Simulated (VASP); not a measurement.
# Sb4C3 (F-43m) in VASP: single point with PBE

Aim: the single point of Sb4C3 with PBE.

All numbers are computed with VASP 6.6.1; they aren't measurements. Logs are shortened: lines on timing, memory, paths and dates and some standing lists are left out, and cuts for length are marked.

## (1) The cell of the first run

The structure is cubic, space group F-43m (No. 216). Conventional cell: a = 9.105 Å, b = 9.105 Å, c = 9.105 Å, α = 90.00°, β = 90.00°, γ = 90.00°. Sb (site symmetry 3m) has 2 C at 1.66 to 2.28 Å within 2.3 Å. C (site symmetry -43m) has 4 Sb at 2.28 Å within 3.0 Å. C (site symmetry -43m) has 12 Sb at 3.84 Å and 10 C at 3.94 to 4.55 Å within 5.0 Å. Within 2.2 Å of C (site symmetry -43m) lie 4 Sb at 1.66 Å.

The cell was generated, and may not be a known phase.

## (2) Single point, PBE

Contents of INCAR:

```
SYSTEM = Sb4C3
ALGO     = Normal         ! electronic algorithm
EDIFF    = 1E-6           ! SCF threshold, eV
ENCUT    = 600            ! plane-wave cutoff, eV
GGA      = PE             ! functional
GGA_COMPAT= .False.      
ISIF     = 2              ! what is computed and relaxed
ISMEAR   = 0              ! smearing method
LASPH    = .True.         ! aspherical terms in the spheres
LCHARG   = .True.         ! write CHGCAR
LELF     = .True.         ! ELF
LREAL    = .False.        ! projectors in reciprocal space
LVHAR    = .True.       
LWAVE    = .False.        ! write WAVECAR
NBANDS   = 25             ! bands
NELM     = 120            ! most SCF steps
PREC     = Accurate       ! precision mode
SIGMA    = 0.1            ! smearing width, eV
```

Contents of KPOINTS:

```
k-points
0
Gamma
  4 4 4
  0 0 0
```

Contents of POSCAR:

```
Sb4C3
1.0
    0.0000000000      4.5524978500      4.5524978500
    4.5524978500      0.0000000000      4.5524978500
    4.5524978500      4.5524978500      0.0000000000
Sb C
4 3
Direct
    0.1446883400      0.1446883400      0.1446883400
    0.1446883400      0.1446883400      0.5659349700
    0.1446883400      0.5659349700      0.1446883400
    0.5659349700      0.1446883400      0.1446883400
    0.0000000000      0.0000000000      0.0000000000
    0.7500000000      0.7500000000      0.7500000000
    0.2500000000      0.2500000000      0.2500000000
```

Potentials or basis: VASP PAW PBE potentials, release 64 (Sb, C).

Started as:

```console
$ cat potpaw_PBE.64/Sb/POTCAR potpaw_PBE.64/C/POTCAR > POTCAR
$ mpirun -np 1 vasp_std > vasp.out
```

OUTCAR:

```text
SYSTEM = Sb4C3
   EDIFF = 1E-6
   ENCUT = 600
   GGA = PE
   ISIF = 2
   ISMEAR = 0
   LASPH = .True.
   LREAL = .False.
   NELM = 120
   PREC = Accurate

 ion  position               nearest neighbor table
   1  0.145  0.145  0.145-   7 1.66   5 2.28   4 2.71   2 2.71   3 2.71   2 3.73   3 3.73   4 3.73

   2  0.145  0.145  0.566-   7 1.66   5 2.28   4 2.71   1 2.71   3 2.71   1 3.73   3 3.73   4 3.73

   3  0.145  0.566  0.145-   7 1.66   5 2.28   4 2.71   1 2.71   2 2.71   2 3.73   1 3.73   4 3.73

   4  0.566  0.145  0.145-   7 1.66   5 2.28   3 2.71   1 2.71   2 2.71   3 3.73   1 3.73   2 3.73

   5  0.000  0.000  0.000-   1 2.28   2 2.28   3 2.28   4 2.28
   6  0.750  0.750  0.750-
   7  0.250  0.250  0.250-   2 1.66   3 1.66   4 1.66   1 1.66

  LATTYP: Found a face centered cubic cell.
 ALAT       =     9.1049957000

  Lattice vectors:

 A1 = (   0.0000000000,   4.5524978500,   4.5524978500)
 A2 = (   4.5524978500,   0.0000000000,   4.5524978500)
 A3 = (   4.5524978500,   4.5524978500,   0.0000000000)

Analysis of symmetry for initial positions (statically):
=====================================================================
 Subroutine PRICEL returns:
 Original cell was already a primitive cell.

 Routine SETGRP: Setting up the symmetry group for a
 face centered cubic supercell.

 Subroutine GETGRP returns: Found 24 space group operations
 (whereof 24 operations were pure point group operations)
 out of a pool of 48 trial point group operations.

The static configuration has the point symmetry T_d .

Analysis of symmetry for dynamics (positions and initial velocities):
=====================================================================
 Subroutine PRICEL returns:
 Original cell was already a primitive cell.

 Routine SETGRP: Setting up the symmetry group for a
 face centered cubic supercell.

 Subroutine GETGRP returns: Found 24 space group operations
 (whereof 24 operations were pure point group operations)
 out of a pool of 48 trial point group operations.

The dynamic configuration has the point symmetry T_d .

 Subroutine INISYM returns: Found 24 space group operations
 (whereof 24 operations are pure point group operations),
 and found     1 'primitive' translations

----------------------------------------------------------------------------------------

                                     Primitive cell

  volume of cell :     188.7032

  direct lattice vectors                    reciprocal lattice vectors
     0.000000000  4.552497850  4.552497850    -0.109829816  0.109829816  0.109829816
     4.552497850  0.000000000  4.552497850     0.109829816 -0.109829816  0.109829816
     4.552497850  4.552497850  0.000000000     0.109829816  0.109829816 -0.109829816

  length of vectors
     6.438204202  6.438204202  6.438204202     0.190230821  0.190230821  0.190230821

  position of ions in fractional coordinates (direct lattice)
     0.144688340  0.144688340  0.144688340
     0.144688340  0.144688340  0.565934970
     0.144688340  0.565934970  0.144688340
     0.565934970  0.144688340  0.144688340
     0.000000000  0.000000000  0.000000000
     0.750000000  0.750000000  0.750000000
     0.250000000  0.250000000  0.250000000

  ion indices of the primitive-cell ions
   primitive index   ion index
                 1           1
                 2           2
                 3           3
                 4           4
                 5           5
                 6           6
                 7           7

----------------------------------------------------------------------------------------

 KPOINTS: k-points

Automatic generation of k-mesh.
 Grid dimensions read from file:
 generate k-points for:    4    4    4

 Generating k-lattice:

  Cartesian coordinates                     Fractional coordinates (reciprocal lattice)
    -0.027457454  0.027457454  0.027457454     0.250000000  0.000000000  0.000000000
     0.027457454 -0.027457454  0.027457454     0.000000000  0.250000000  0.000000000
     0.027457454  0.027457454 -0.027457454     0.000000000  0.000000000  0.250000000

  Length of vectors
     0.047557705  0.047557705  0.047557705

  Shift w.r.t. Gamma in fractional coordinates (k-lattice)
     0.000000000  0.000000000  0.000000000

 Subroutine IBZKPT returns following result:
 ===========================================

 Found      8 irreducible k-points:

 Following reciprocal coordinates:
            Coordinates               Weight
  0.000000  0.000000  0.000000      1.000000
  0.250000  0.000000  0.000000      8.000000
  0.500000  0.000000  0.000000      4.000000
  0.250000  0.250000  0.000000      6.000000
  0.500000  0.250000  0.000000     24.000000
 -0.250000  0.250000  0.000000     12.000000
  0.500000  0.500000  0.000000      3.000000
 -0.250000  0.500000  0.250000      6.000000
   k-points           NKPTS =      8   k-points in BZ     NKDIM =      8   number of bands    NBANDS=     25
   number of dos      NEDOS =    301   number of ions     NIONS =      7
   total plane-waves  NPLWV = 157464
   dimension x,y,z NGX =    54 NGY =   54 NGZ =   54
   dimension x,y,z NGXF=   108 NGYF=  108 NGZF=  108
   ions per type =               4   3
   NGX,Y,Z   is equivalent  to a cutoff of  13.94, 13.94, 13.94 a.u.
   NGXF,Y,Z  is equivalent  to a cutoff of  27.89, 27.89, 27.89 a.u.
 SYSTEM =  Sb4C3
   PREC   = accura    normal or accurate (medium, high low for compatibility)
   ISTART =      0    job   : 0-new  1-cont  2-samecut
   ICHARG =      2    charge: 1-file 2-atom 10-const
   ISPIN  =      1    spin polarized calculation?
   LNONCOLLINEAR =      F non collinear calculations
   LSORBIT =      F    spin-orbit coupling
   LASPH  =      T    aspherical Exc in radial PAW
   ENCUT  =  600.0 eV  44.10 Ry    6.64 a.u.  12.86 12.86 12.86*2*pi/ulx,y,z
   NELM   =    120;   NELMIN=  2; NELMDL= -5     # of ELM steps
   EDIFF  = 0.1E-05   stopping-criterion for ELM
   LREAL  =      F    real-space projection
   EDIFFG = 0.1E-04   stopping-criterion for IOM
   NSW    =      0    number of steps for IOM
   IBRION =     -1    ionic relax: 0-MD 1-quasi-New 2-CG
   NFREE  =      0    steps in history (QN), initial steepest desc. (CG)
   ISIF   =      2    stress and relaxation
   ISYM   =      2    0-nonsym 1-usesym 2-fastsym
   POTIM  = 0.5000    time-step for ionic-motion
   TEBEG  =    0.0;   TEEND  =   0.0 temperature during run
   PSTRESS=    0.0 pullay stress
   NELECT =      32.0000    total number of electrons
   NUPDOWN=      -1.0000    fix difference up-down
   EMIN   =  10.00;   EMAX   =-10.00  energy-range for DOS
   EFERMI =   0.00;   METHOD = LEGACY
   ISMEAR =     0;   SIGMA  =   0.10  broadening in eV -4-tet -1-fermi 0-gaus
   EFERMI_NEDOS =   21; number of points for ismear=-14 and -15
   IALGO  =     38    algorithm
   IMIX   =      4    mixing-type and parameters
     AMIX     =   0.40;   BMIX     =  1.00
     AMIX_MAG =   1.60;   BMIX_MAG =  1.00
  volume/ion in A,a.u.               =      26.96       181.92
  Fermi-wavevector in a.u.,A,eV,Ry     =   0.906146  1.712369 11.171763  0.821101
  Thomas-Fermi vector in A             =   2.029799
   LORBIT       =      0    0 simple, 1 ext, 2 COOP (PROOUT), +10 PAW based schemes
   GGA     = PE    functional components
   LHFCALC =     F    Hartree Fock is set to
   AEXX    =    0.0000 exact exchange contribution
   IVDW    =     0    specifies the selected vdW correction
   LEPSILON=     F    determine dielectric tensor
   LRPA    =     F    only Hartree local field effects (RPA)
 non-spin polarized calculation
 Gauss-broadening in eV      SIGMA  =   0.10
  energy-cutoff  :      600.00
  volume of cell :      188.70
 maximum number of plane-waves:      6346
 NGX is ok and might be reduce to    54

 number of electron      32.0000000 magnetization

 Free energy of the ion-electron system (eV)
  ---------------------------------------------------
  ext. energy  EPLUGINS =         0.00000000
  ---------------------------------------------------
  free energy    TOTEN  =        -8.29542987 eV

  energy without entropy =       -8.26165613  energy(sigma->0) =       -8.27854300

 E-fermi :   3.9717     XC(G=0):  -8.2901

 val. band max:        3.9680772894   @ k =   0.5000   0.5000   0.0000
 cond. band min:       3.9901036785   @ k =   0.5000   0.5000   0.0000
 fundamental gap:      0.0220263890
 Fermi energy:         3.9717267713

 k-point     1 :       0.0000    0.0000    0.0000
  band No.  band energies     occupation
      1     -15.4567      2.00000
      2      -8.2916      2.00000
      3      -7.7899      2.00000
      4      -7.7899      2.00000
      5      -7.7899      2.00000
      6      -4.5936      2.00000
[... 17 lines left out ...]
     24       7.5246      0.00000
     25       8.7261      0.00000

 k-point     2 :       0.2500    0.0000    0.0000
  band No.  band energies     occupation
      1     -15.4500      2.00000
      2      -8.6321      2.00000
      3      -7.8123      2.00000
      4      -7.8123      2.00000
      5      -7.3936      2.00000
      6      -4.6116      2.00000
[... 17 lines left out ...]
     24       7.5633      0.00000
     25       9.1387      0.00000

 k-point     3 :       0.5000    0.0000    0.0000
  band No.  band energies     occupation
      1     -15.4432      2.00000
      2      -8.8273      2.00000
      3      -7.8342      2.00000
      4      -7.8342      2.00000
      5      -7.1452      2.00000
      6      -4.6023      2.00000
[... 17 lines left out ...]
     24       7.6031      0.00000
     25       8.6048      0.00000

 k-point     4 :       0.2500    0.2500    0.0000
  band No.  band energies     occupation
      1     -15.4477      2.00000
      2      -8.6932      2.00000
      3      -7.8419      2.00000
      4      -7.8419      2.00000
      5      -7.2614      2.00000
      6      -4.6365      2.00000
[... 17 lines left out ...]
     24       7.1038      0.00000
     25       9.3428      0.00000

 k-point     5 :       0.5000    0.2500    0.0000
  band No.  band energies     occupation
      1     -15.4410      2.00000
      2      -8.8606      2.00000
      3      -7.8935      2.00000
      4      -7.8633      2.00000
      5      -6.9980      2.00000
      6      -4.6359      2.00000
[... 17 lines left out ...]
     24       7.0384      0.00000
     25       9.0265      0.00000

 k-point     6 :      -0.2500    0.2500    0.0000
  band No.  band energies     occupation
      1     -15.4432      2.00000
      2      -8.8122      2.00000
      3      -7.8913      2.00000
      4      -7.8344      2.00000
      5      -7.0899      2.00000
      6      -4.6200      2.00000
[... 17 lines left out ...]
     24       7.0441      0.00000
     25       9.0132      0.00000

 k-point     7 :       0.5000    0.5000    0.0000
  band No.  band energies     occupation
      1     -15.4388      2.00000
      2      -8.9052      2.00000
      3      -7.8918      2.00000
      4      -7.8918      2.00000
      5      -6.9088      2.00000
      6      -4.6852      2.00000
[... 17 lines left out ...]
     24       6.8760      0.00000
     25       9.5454      0.00000

 k-point     8 :      -0.2500    0.5000    0.2500
  band No.  band energies     occupation
      1     -15.4387      2.00000
      2      -8.9009      2.00000
      3      -7.9073      2.00000
      4      -7.8963      2.00000
      5      -6.8939      2.00000
      6      -4.6393      2.00000
[... 17 lines left out ...]
     24       6.6058      0.00000
     25       9.2706      0.00000

------------------------ aborting loop because EDIFF is reached ----------------------------------------

  FORCE on cell =-STRESS in cart. coord.  units (eV):
  Direction    XX          YY          ZZ          XY          YZ          ZX
  --------------------------------------------------------------------------------------
  -------------------------------------------------------------------------------------
  Total       55.1684102     55.1684102     55.1684102     -0.0000000      0.0000000      0.0000000
  in kB      468.4053080    468.4053080    468.4053080     -0.0000000      0.0000000      0.0000000
  external PRESSURE =     468.4053080 kB  Pullay stress =       0.0000000 kB

 VOLUME and BASIS-vectors are now :
 -----------------------------------------------------------------------------
  energy-cutoff  :      600.00
  volume of cell :      188.70
      direct lattice vectors                 reciprocal lattice vectors
     0.000000000  4.552497850  4.552497850    -0.109829816  0.109829816  0.109829816
     4.552497850  0.000000000  4.552497850     0.109829816 -0.109829816  0.109829816
     4.552497850  4.552497850  0.000000000     0.109829816  0.109829816 -0.109829816

 POSITION                                       TOTAL-FORCE (eV/Angst)
 -----------------------------------------------------------------------------------
      1.31739      1.31739      1.31739       -14.320227    -14.320227    -14.320227
      3.23511      3.23511      1.31739        14.320227     14.320227    -14.320227
      3.23511      1.31739      3.23511        14.320227    -14.320227     14.320227
      1.31739      3.23511      3.23511       -14.320227     14.320227     14.320227
      0.00000      0.00000      0.00000        -0.000000     -0.000000     -0.000000
      6.82875      6.82875      6.82875        -0.000000     -0.000000     -0.000000
      2.27625      2.27625      2.27625        -0.000000     -0.000000     -0.000000
 -----------------------------------------------------------------------------------
    total drift:                                0.000014      0.000014      0.000014

  FREE ENERGIE OF THE ION-ELECTRON SYSTEM (eV)
  ---------------------------------------------------
  free  energy   TOTEN  =        -8.2954298659 eV

  energy  without entropy=       -8.2616561320  energy(sigma->0) =       -8.27854300
```

Wall time 2.7 min (1 thread of Intel Xeon 8481C, shared host); peak memory 0.39 GiB.

Results:

| Property | Result |
| --- | --- |
| Free energy | -8.2954 eV |
| Pressure | 46.8 GPa |
| Largest force | 24.803 eV/Å |
| Band gap on the k mesh | zero (bands 16 and 17 overlap by 0.30 eV) |

Forces on the atoms (eV/Å):
```
Sb  -14.320 -14.320 -14.320
Sb   14.320  14.320 -14.320
Sb   14.320 -14.320  14.320
Sb  -14.320  14.320  14.320
C     0.000   0.000   0.000
C     0.000   0.000   0.000
C     0.000   0.000   0.000
```

Caveat: the cell stands under pressure; semilocal functionals underestimate gaps, and a narrow one can read as zero; spin-orbit coupling is left out, which moves the levels of the heavy elements; forces of over 1 eV/Å act on the atoms, so gaps and moduli don't describe the material at rest.

The gap in the log of VASP goes by the Fermi energy; the results here count the filled bands.